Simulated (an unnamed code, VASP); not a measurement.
Ga2SnO3 in VASP and in the unnamed code

Contents of INCAR:

```
SYSTEM = Ga2SnO3
PREC = Accurate
ENCUT = 600
EDIFF = 1E-6
ISMEAR = 0
SIGMA = 0.1
LREAL = .FALSE.
LASPH = .TRUE.
NELM = 80
ALGO = Normal
ISIF = 3
LWAVE = .FALSE.
LCHARG = .FALSE.
GGA = PE
IBRION = 2
NSW = 90
EDIFFG = -0.04
```

The input KPOINTS:

```
regular mesh
0
G
  6 6 2
  0 0 0
```

Contents of POSCAR:

```
Ga2SnO3
1.0
    3.1751069600      0.0000000000      0.0000000000
    0.0000000000      3.1751069600      0.0000000000
    0.0000000000      0.0000000000     11.0838796600
Ga Sn O
2 1 3
Direct
    0.0000000000      0.0000000000      0.0241090300
    0.5000000000      0.5000000000      0.4912769800
    0.5000000000      0.5000000000      0.1515834800
    0.0000000000      0.0000000000      0.6514509300
    0.0000000000      0.0000000000      0.3293667700
    0.5000000000      0.5000000000      0.8522117700
```

Input for the unnamed code:

```yaml
crystal:
  lattice:
    - [3.17510696, 0.0, 0.0]
    - [0.0, 3.17510696, 0.0]
    - [0.0, 0.0, 11.08387966]
  atoms:
    - { symbol: Ga, position: [0.0, 0.0, 0.02410903] }
    - { symbol: Ga, position: [0.5, 0.5, 0.49127698] }
    - { symbol: Sn, position: [0.5, 0.5, 0.15158348] }
    - { symbol: O, position: [0.0, 0.0, 0.65145093] }
    - { symbol: O, position: [0.0, 0.0, 0.32936677] }
    - { symbol: O, position: [0.5, 0.5, 0.85221177] }
basis:
  ecutwfc: 420
kpoints:
  mp_grid: { grid: [6, 6, 2] }
hamiltonian:
  xc: pbe
scf:
  occupations: { method: gaussian, width: 0.1 }
  lower_state_search: "off"
output:
  forces: true
  stress: true
  eigenvalues: true
relax:
  adjacent_minimum: "off"
  f_tol: 0.04
  max_steps: 70
  cell: { stress_tol: 0.4 }
```

Change from the starting cell: species swapped into the Zr3TiCu2 type (P4mm, No. 99).

Alike in both runs: task relaxation of cell and atoms; functional PBE; k mesh 6 × 6 × 2; occupations gaussian, width 0.1 eV; no spin polarisation.

|  | VASP | unnamed code |
| --- | --- | --- |
| version | VASP 6.6.1 | unnamed code |
| potentials or method | VASP PAW PBE potentials, release 64 (Ga_d, Sn_d, O), cutoff 600 eV | scalar-relativistic, plane waves, PAW |
| valence electrons in the cell | 58 | 58 |

The unnamed code gave:

```
gap on the k mesh at the Fermi level, each at its own relaxed structure (eV) : none
relaxed volume (Å³/atom)                                                     : 16.42
relaxed cell length with the largest relative difference (Å)                 : 11.344
```

Problem. What did VASP give for the same quantities?

Solution. gap on the k mesh at the Fermi level, each at its own relaxed structure (eV): none; relaxed volume (Å³/atom): 14.01; relaxed cell length with the largest relative difference (Å): 8.459.

A gap of «none» marks a metal or a gap that the smearing closes. One of these differences is far larger than is usual between the two programs; its cause wasn't traced.

Noted on VASP's run: the volume moved by over 15 %.

Cost of the runs:

|  | VASP | unnamed code |
| --- | --- | --- |
| wall time | not given | 264 s |
| run on | 1 core | 1 thread |
| processor | Intel Xeon 6975P-C (Granite Rapids) | Arm Neoverse V1 |
| launch command | `mpirun -np 1 vasp_std > vasp.out` | `dft run input.yaml --threads 1 --pin off --max-ram 2560MiB --backend cpu --events-out ev --progress --plain --runs-dir out` |

Each time is that of a single run on a host shared with other jobs, which can slow it. The unnamed code's time covers its whole relaxation, of 23 steps. The unnamed code was a development build.
